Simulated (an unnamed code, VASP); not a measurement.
# Two plane-wave programs on Sc

The input INCAR:

```
SYSTEM = Sc
PREC = Accurate
ENCUT = 500
EDIFF = 1E-6
ISMEAR = -1
SIGMA = 0.1
LREAL = .False.
LASPH = .True.
NELM = 120
ALGO = Normal
ISIF = 2
LWAVE = .False.
LCHARG = .False.
GGA = PE
NBANDS = 12
GGA_COMPAT = .False.
```

File KPOINTS:

```
regular mesh
0
Gamma
  13 13 13
  0 0 0
```

POSCAR

```
Sc
1.0
    0.0000000000      2.3731895359      2.3731895359
    2.3731895359      0.0000000000      2.3731895359
    2.3731895359      2.3731895359      0.0000000000
Sc
1
Direct
    0.0000000000      0.0000000000      0.0000000000
```

Input for the unnamed code:

```yaml
crystal:
  lattice:
    - [0.0, 2.3731895359, 2.3731895359]
    - [2.3731895359, 0.0, 2.3731895359]
    - [2.3731895359, 2.3731895359, 0.0]
  atoms:
    - { symbol: Sc, position: [0.0, 0.0, 0.0] }
hamiltonian:
  xc: pbe
  pseudopotentials:
    kind: paw
    paw:
      Sc: "pseudopotentials/Sc.paw"
basis:
  ecutwfc: 420
  fft_grid_basis: typed
kpoints:
  mp_grid: { grid: [13, 13, 13], shift: [0, 0, 0] }
magnetization:
  spin_polarized: false
scf:
  occupations: { method: fermi_dirac, width: 0.1 }
  lower_state_search: "off"
output:
  stress: true
  write_density: true
  write_potential: true
  elf: true
  volumetric_format: npy
```

Alike in both runs: task single point; functional PBE; k mesh 13 × 13 × 13; occupations fermi-dirac, width 0.1 eV; no spin polarisation.

|  | VASP | unnamed code |
| --- | --- | --- |
| version | VASP 6.6.1 | unnamed code |
| potentials or method | VASP PAW PBE potentials, release 64 (Sc_sv) | plane waves (420 eV) with PAW, scalar-relativistic |
| plane-wave cutoff (eV) | 500 | 420 |
| valence electrons in the cell | 11 | 11 |

|  | VASP | unnamed code | unnamed code less VASP |
| --- | --- | --- | --- |
| pressure (GPa) | -3.4 | -3.4 | 0.00 |

How long it took:

|  | unnamed code | VASP |
| --- | --- | --- |
| wall time | 3.5 s | not given |
| run on | 1 thread | 1 core |
| processor | Intel Xeon Platinum 8259CL (Skylake/Cascade Lake) | Intel Xeon 8259CL |
| launch command | `dft run input.yaml --threads 1 --pin off --max-ram 3584MiB --backend cpu --events-out ev --progress --plain --runs-dir out` | `mpirun -np 1 vasp_std > vasp.out` |

Each run was timed once on a host shared with other jobs, which can slow it. A run may also have computed things that aren't shown. The unnamed code was a development build.
